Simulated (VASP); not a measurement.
Crystal: Zn.

```xyz
2
Lattice="2.6700 0.0000 0.0000 -1.3350 2.3123 0.0000 0.0000 0.0000 4.9660" Properties=species:S:1:pos:R:3 pbc="T T T"
Zn    0.0000    1.5415    1.2415
Zn    1.3350    0.7708    3.7245
```

Base run:

| Property | Result |
| --- | --- |
| Program | VASP 6.6.1 |
| Functional | PBEsol |
| Potentials or basis | VASP PAW PBE potentials, release 64 (Zn) |
| Cutoff | 400 eV |
| k mesh | 14 × 14 × 7 |
| Occupations | fermi-dirac, width 0.05 eV |
| Spin | no spin polarisation |

Its results: band gap on the k mesh zero (bands 12 and 13 overlap by 4.46 eV); pressure -6.1 GPa.

Task: The run is repeated on the same cell with these changes: functional from PBEsol to LDA; potentials or basis from VASP PAW PBE potentials, release 64 (Zn) to VASP PAW LDA potentials, release 64 (Zn). What comes out?

Result: Band gap on the k mesh zero (bands 12 and 13 overlap by 4.51 eV); pressure -9.3 GPa.

Caveats: the cell stands under tension; the PAW data sets were made with another functional, which shifts forces and pressure a little (at least some runs).

Cost: of two timed runs behind this (inputs of 2 atoms), the shorter needed 23 s of wall time and the longer 25 s, on one MPI rank of Intel Xeon (Emerald Rapids) or Intel Xeon 8481C. Launch command: `mpirun -np 1 vasp_std > vasp.out`. The hosts were shared with other jobs, which can slow a run.
